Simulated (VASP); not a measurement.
# Ni: single point with r2SCAN

The system is Ni.

```xyz
2
Lattice="0.0000 3.5171 3.5171 1.7586 0.0000 1.7586 1.7586 1.7586 0.0000" Properties=species:S:1:pos:R:3 pbc="T T T"
Ni    0.0000    0.0000    0.0000
Ni    0.0000    1.7586    1.7586
```

* Program: VASP 6.6.1
* Task: single point
* Functional: r2SCAN
* Potentials or basis: VASP PAW PBE potentials, release 64 (Ni)
* Cutoff: 660 eV
* k mesh: 7 × 14 × 14
* Occupations: fermi-dirac, width 0.1 eV
* Spin: collinear spin, ferromagnetic start
* Starting moments: [0.9, 0.9] μB
* Dipole correction: no
* Further INCAR settings: ALGO = Normal; EDIFF = 1e-06; NBANDS = 21

```yaml
Pressure: -6.2 GPa
Net_moment: 1.48 μB per cell
Site_moments: Ni +0.76 μB
Valence_electrons_inside_the_program's_atomic_spheres: Ni 9.35
```

Levels at points of the mesh, in eV from the Fermi level:
Spin up:
```tsv
k point	band 8	band 9	band 10	band 11	band 12	band 13	band 14	band 15
(0.00, 0.00, 0.00)	-1.65	-1.65	-1.06	-1.06	-0.39	5.65	23.00	24.55
(0.00, 0.50, 0.00)	-0.99	-0.99	-0.95	-0.39	2.49	5.65	9.35	15.42
```
Spin down:
```
           k point  band 5  band 6  band 7  band 8  band 9  band 10  band 11  band 12  band 13  band 14
(0.00, 0.00, 0.00)   -1.59   -1.59   -1.59   -0.88   -0.88    -0.62     0.20     0.20     6.35    22.87
(0.00, 0.50, 0.00)   -1.93   -0.62   -0.13    0.20    0.20     0.56     0.56     2.23     6.35     9.71
```

Wall time 23 min on 1 thread of Oxide Virtual Turin-like Processor, with other jobs on the host, peak memory 0.24 GiB.

Caveat: the cell stands under tension; the PAW data sets were made with another functional, which shifts forces and pressure a little.
